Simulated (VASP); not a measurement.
# LiCl (Fm-3m) in VASP: notebook

Aim: see how the results for LiCl move with the level of theory and the settings. Levels: r2SCAN, PBE. Tasks: G0W0 quasiparticle levels.

All numbers are computed with VASP 6.6.1; they aren't measurements. Logs are shortened: lines on timing, memory, paths and dates and some standing lists are left out, and cuts for length are marked.

### 1 The cell of the first run

Symmetry: Fm-3m, No. 225, cubic system. Conventional cell: a = 5.112 Å, b = 5.112 Å, c = 5.112 Å, α = 90.00°, β = 90.00°, γ = 90.00°. Within 3.4 Å of Li (site symmetry m-3m) lie 6 Cl at 2.56 Å. Cl (site symmetry m-3m) has 6 Li at 2.56 Å within 3.4 Å.

### 2 G0W0 quasiparticle levels, r2SCAN

The input, POSCAR:

```
LiCl
1.0
    0.0000000000      2.5560252091      2.5560252091
    2.5560252091      0.0000000000      2.5560252091
    2.5560252091      2.5560252091      0.0000000000
Li Cl
1 1
Direct
    0.0000000000      0.0000000000      0.0000000000
    0.5000000000      0.5000000000      0.5000000000
```

The input, INCAR.step1:

```
SYSTEM = LiCl
  ALGO = Normal
  EDIFF = 1E-8
  ENCUT = 500
  ISMEAR = 0
  LASPH = .True.
  LCHARG = .False.
  LMIXTAU = .True.
  LREAL = .False.
  LWAVE = .True.
  METAGGA = R2SCAN
  NELM = 100
  PREC = Accurate
  SIGMA = 0.01
```

The input, INCAR.step2:

```
SYSTEM = LiCl
  ALGO = Exact
  EDIFF = 1E-8
  ENCUT = 500
  ISMEAR = 0
  ISTART = 1
  LASPH = .True.
  LCHARG = .False.
  LMIXTAU = .True.
  LOPTICS = .True.
  LREAL = .False.
  LWAVE = .True.
  METAGGA = R2SCAN
  NBANDS = 48
  NELM = 1
  PREC = Accurate
  SIGMA = 0.01
```

The input, INCAR.step3:

```
SYSTEM = LiCl
  ALGO = EVGW0
  EDIFF = 1E-8
  ENCUT = 500
  ENCUTGW = 150.0
  ISMEAR = 0
  ISTART = 1
  LASPH = .True.
  LCHARG = .False.
  LMIXTAU = .True.
  LREAL = .False.
  LWAVE = .False.
  METAGGA = R2SCAN
  NBANDS = 48
  NBANDSGW = 12
  NELMGW = 1
  NOMEGA = 48
  PREC = Accurate
  PRECFOCK = Fast
  SIGMA = 0.01
```

The input, KPOINTS:

```
k-points
0
Gamma
  6 6 6
  0 0 0
```

Potentials or basis: VASP PAW PBE potentials, release 64 (Li_GW, Cl_GW).

Started as:

```
cat potpaw_PBE.64/Li_GW/POTCAR potpaw_PBE.64/Cl_GW/POTCAR > POTCAR
cp INCAR.step1 INCAR
mpirun -np 1 vasp_std > vasp.out
cp INCAR.step2 INCAR
mpirun -np 1 vasp_std > vasp.out
cp INCAR.step3 INCAR
mpirun -np 1 vasp_std > vasp.out
```

OUTCAR:

```text
SYSTEM = LiCl
   EDIFF = 1E-8
   ENCUT = 500
   ENCUTGW = 150.0
   ISMEAR = 0
   ISTART = 1
   LASPH = .True.
   LREAL = .False.
   METAGGA = R2SCAN
   NELMGW = 1
   PREC = Accurate
   PRECFOCK = Fast

 ion  position               nearest neighbor table
   1  0.000  0.000  0.000-   2 2.56   2 2.56   2 2.56   2 2.56   2 2.56   2 2.56
   2  0.500  0.500  0.500-   1 2.56   1 2.56   1 2.56   1 2.56   1 2.56   1 2.56

  LATTYP: Found a face centered cubic cell.
 ALAT       =     5.1120504182

  Lattice vectors:

 A1 = (   0.0000000000,   2.5560252091,   2.5560252091)
 A2 = (   2.5560252091,   0.0000000000,   2.5560252091)
 A3 = (   2.5560252091,   2.5560252091,   0.0000000000)

Analysis of symmetry for initial positions (statically):
=====================================================================
 Subroutine PRICEL returns:
 Original cell was already a primitive cell.

 Routine SETGRP: Setting up the symmetry group for a
 face centered cubic supercell.

 Subroutine GETGRP returns: Found 48 space group operations
 (whereof 48 operations were pure point group operations)
 out of a pool of 48 trial point group operations.

The static configuration has the point symmetry O_h .

Analysis of symmetry for dynamics (positions and initial velocities):
=====================================================================
 Subroutine PRICEL returns:
 Original cell was already a primitive cell.

 Routine SETGRP: Setting up the symmetry group for a
 face centered cubic supercell.

 Subroutine GETGRP returns: Found 48 space group operations
 (whereof 48 operations were pure point group operations)
 out of a pool of 48 trial point group operations.

The dynamic configuration has the point symmetry O_h .

 Subroutine INISYM returns: Found 48 space group operations
 (whereof 48 operations are pure point group operations),
 and found     1 'primitive' translations

----------------------------------------------------------------------------------------

                                     Primitive cell

  volume of cell :      33.3984

  direct lattice vectors                    reciprocal lattice vectors
     0.000000000  2.556025209  2.556025209    -0.195616224  0.195616224  0.195616224
     2.556025209  0.000000000  2.556025209     0.195616224 -0.195616224  0.195616224
     2.556025209  2.556025209  0.000000000     0.195616224  0.195616224 -0.195616224

  length of vectors
     3.614765516  3.614765516  3.614765516     0.338817239  0.338817239  0.338817239

  position of ions in fractional coordinates (direct lattice)
     0.000000000  0.000000000  0.000000000
     0.500000000  0.500000000  0.500000000

  ion indices of the primitive-cell ions
   primitive index   ion index
                 1           1
                 2           2

----------------------------------------------------------------------------------------

 KPOINTS: k-points

Automatic generation of k-mesh.
 Grid dimensions read from file:
 generate k-points for:    6    6    6

 Generating k-lattice:

  Cartesian coordinates                     Fractional coordinates (reciprocal lattice)
    -0.032602704  0.032602704  0.032602704     0.166666667  0.000000000  0.000000000
     0.032602704 -0.032602704  0.032602704     0.000000000  0.166666667  0.000000000
     0.032602704  0.032602704 -0.032602704     0.000000000  0.000000000  0.166666667

  Length of vectors
     0.056469540  0.056469540  0.056469540

  Shift w.r.t. Gamma in fractional coordinates (k-lattice)
     0.000000000  0.000000000  0.000000000

 Subroutine IBZKPT returns following result:
 ===========================================

 Found     16 irreducible k-points:

 Following reciprocal coordinates:
            Coordinates               Weight
  0.000000  0.000000  0.000000      1.000000
  0.166667  0.000000  0.000000      8.000000
  0.333333  0.000000  0.000000      8.000000
  0.500000  0.000000  0.000000      4.000000
  0.166667  0.166667  0.000000      6.000000
  0.333333  0.166667  0.000000     24.000000
[... 8 lines left out ...]
 -0.333333  0.333333  0.166667     24.000000
 -0.333333  0.500000  0.166667     12.000000
   k-points           NKPTS =     16   k-points in BZ     NKDIM =    216   number of bands    NBANDS=     48
   number of dos      NEDOS =    301   number of ions     NIONS =      2
   total plane-waves  NPLWV =  21952
   dimension x,y,z NGX =    28 NGY =   28 NGZ =   28
   dimension x,y,z NGXF=    56 NGYF=   56 NGZF=   56
   ions per type =               1   1
   NGX,Y,Z   is equivalent  to a cutoff of  12.88, 12.88, 12.88 a.u.
   NGXF,Y,Z  is equivalent  to a cutoff of  25.75, 25.75, 25.75 a.u.
 SYSTEM =  LiCl
   PREC   = accura    normal or accurate (medium, high low for compatibility)
   ISTART =      1    job   : 0-new  1-cont  2-samecut
   ICHARG =      0    charge: 1-file 2-atom 10-const
   ISPIN  =      1    spin polarized calculation?
   LNONCOLLINEAR =      F non collinear calculations
   LSORBIT =      F    spin-orbit coupling
   LASPH  =      T    aspherical Exc in radial PAW
   ENCUT  =  500.0 eV  36.75 Ry    6.06 a.u.   6.59  6.59  6.59*2*pi/ulx,y,z
   NELM   =     60;   NELMIN=  2; NELMDL=  0     # of ELM steps
   EDIFF  = 0.1E-07   stopping-criterion for ELM
   LREAL  =      F    real-space projection
   EDIFFG = 0.1E-06   stopping-criterion for IOM
   NSW    =      0    number of steps for IOM
   IBRION =     -1    ionic relax: 0-MD 1-quasi-New 2-CG
   NFREE  =      0    steps in history (QN), initial steepest desc. (CG)
   ISIF   =      0    stress and relaxation
   ISYM   =      3    0-nonsym 1-usesym 2-fastsym
   POTIM  = 0.5000    time-step for ionic-motion
   TEBEG  =    0.0;   TEEND  =   0.0 temperature during run
   PSTRESS=    0.0 pullay stress
   NELECT =       8.0000    total number of electrons
   NUPDOWN=      -1.0000    fix difference up-down
   EMIN   =  10.00;   EMAX   =-10.00  energy-range for DOS
   EFERMI =   0.00;   METHOD = LEGACY
   ISMEAR =     0;   SIGMA  =   0.01  broadening in eV -4-tet -1-fermi 0-gaus
   EFERMI_NEDOS =   21; number of points for ismear=-14 and -15
   IALGO  =     38    algorithm
   IMIX   =      4    mixing-type and parameters
     AMIX     =   0.40;   BMIX     =  1.00
     AMIX_MAG =   1.60;   BMIX_MAG =  1.00
  volume/ion in A,a.u.               =      16.70       112.69
  Fermi-wavevector in a.u.,A,eV,Ry     =   1.016708  1.921300 14.064284  1.033696
  Thomas-Fermi vector in A             =   2.150067
   LORBIT       =      0    0 simple, 1 ext, 2 COOP (PROOUT), +10 PAW based schemes
   METAGGA = R2SCAN    functional components
   LHFCALC =     T    Hartree Fock is set to
   PRECFOCK=fast      Normal, Fast or Accurate (Low or Medium for compatibility)
   ENCUT4O =  -1.0   cutoff for four orbital integrals eV
   NKREDX  =     1    reduce k-point grid by
   NKREDY  =     1    reduce k-point grid by
   NKREDZ  =     1    reduce k-point grid by
   AEXX    =    1.0000 exact exchange contribution
   HFSCREEN=    0.0000 screening length (either q_TF or 0.3 A-1)
   HFSCREENC=   0.0000 screening length for correlation (either q_TF or 0.3 A-1)
   ENCUTFOCK=  -1.0 apply spherical cutoff to Coloumb kernel
   IVDW    =     0    specifies the selected vdW correction
   LEPSILON=     F    determine dielectric tensor
   LRPA    =     F    only Hartree local field effects (RPA)
   LRPAFORCE           =     F    calculate RPA forces
   ENCUTGW             = 150.0    cutoff for response function in eV
   ENCUTGWSOFT         = 120.0    soft cutoff for Coulomb kernel in GW response function in eV
   ENCUTLF             =  -1.0    cutoff for local field effects
   NELMGW              =     1    number of iterations in solving QP/BSE equation
   NELMHF              =     1    number of iterations in the inner HF iteration
   NKREDLFX            =     1    NKREDLFY  =   1   NKREDLFZ  =   1
 non-spin polarized calculation
 Gauss-broadening in eV      SIGMA  =   0.01
  energy-cutoff  :      500.00
  volume of cell :       33.40
 maximum number of plane-waves:       869
 NGX is ok and might be reduce to    28
  NGX = 16; NGY = 16; NGZ = 16
   NGX = 13   NGY = 13   NGZ = 13
 maximum number of plane-waves:       150

 QP shifts <psi_nk| G(iteration)W_0 |psi_nk>: iteration 1
 for sc-GW calculations column KS-energies equals QP-energies in previous step
 and V_xc(KS)=  KS-energies - (<T + V_ion + V_H > + <T+V_H+V_ion>^1  + <V_x>^1)

 k-point   1 :       0.0000    0.0000    0.0000
  band No.  KS-energies  QP-energies   sigma(KS)   V_xc(KS)     V^pw_x(r,r')   Z            occupation Imag(sigma)

      1     -15.3057     -15.9125     -16.4830     -15.7152     -24.1209       0.7904       2.0000       1.6543
      2      -1.2680      -2.5511     -16.7099     -15.1318     -18.9593       0.8130       2.0000       0.0648
      3      -1.2680      -2.5511     -16.7099     -15.1318     -18.9593       0.8130       2.0000       0.0648
      4      -1.2680      -2.5511     -16.7099     -15.1318     -18.9593       0.8130       2.0000       0.0648
      5       6.0201       6.6798      -7.3002      -8.0752      -4.0788       0.8513       0.0000      -0.0669
      6      11.2522      12.6289      -7.6867      -9.3174      -4.3188       0.8443       0.0000      -0.0821
      7      11.2522      12.6289      -7.6867      -9.3174      -4.3188       0.8443       0.0000      -0.0821
      8      11.2522      12.6289      -7.6867      -9.3174      -4.3188       0.8443       0.0000      -0.0821
      9      13.8503      15.6017      -8.6469     -10.7704      -4.9298       0.8247       0.0000      -0.1162
     10      13.8503      15.6017      -8.6469     -10.7704      -4.9298       0.8247       0.0000      -0.1162
     11      14.6016      15.2837      -5.4870      -6.3271      -1.3932       0.8120       0.0000      -0.1484
     12      14.6016      15.2837      -5.4870      -6.3271      -1.3932       0.8120       0.0000      -0.1484

 k-point   2 :       0.1667    0.0000    0.0000
  band No.  KS-energies  QP-energies   sigma(KS)   V_xc(KS)     V^pw_x(r,r')   Z            occupation Imag(sigma)
[... 225 lines left out ...]
      1     -14.4471     -14.8312     -16.9625     -16.4473     -24.5716       0.7454       2.0000       1.3678
      2      -3.8687      -5.5078     -14.9682     -12.9168     -17.5609       0.7991       2.0000       0.0913
      3      -2.9711      -4.4999     -15.4876     -13.5903     -17.9414       0.8058       2.0000       0.0796
      4      -2.3802      -3.8317     -15.9389     -14.1425     -18.3225       0.8080       2.0000       0.0736
      5       8.2364       9.3444      -7.0615      -8.3667      -3.8689       0.8489       0.0000      -0.0727
      6       8.7964       9.8946      -7.5891      -8.8835      -4.4154       0.8484       0.0000      -0.0726
      7      11.0178      12.1939      -7.1016      -8.5082      -3.5351       0.8361       0.0000      -0.0949
      8      11.1283      12.2599      -8.4219      -9.7907      -4.7930       0.8267       0.0000      -0.1007
      9      14.9639      15.8060      -6.8143      -7.8648      -2.6540       0.8016       0.0000      -0.1607
     10      16.8723      18.1343      -7.9748      -9.5628      -3.6486       0.7947       0.0000      -0.2093
     11      17.6330      19.6585      -9.8748     -12.4469      -5.4510       0.7875       0.0000      -0.2214
     12      18.4800      19.8954      -9.0336     -10.8274      -4.3747       0.7890       0.0000      -0.3551
```

Run time: 6.3 min. Hardware: 1 thread of Intel Xeon Platinum 8259CL at 2.50GHz (Skylake/Cascade Lake), shared host; peak memory 0.39 GiB.

Results:

- Band gap on the k mesh, mean-field level: 7.29 eV, direct
- Quasiparticle gap: 9.23 eV
- Least direct quasiparticle gap: 9.23 eV

Caveat: bands, screening cutoff and mesh are small and nothing is extrapolated, so the quasiparticle values aren't converged. A k mesh can miss the band edges.

(Part 1 of 2 ends here.)
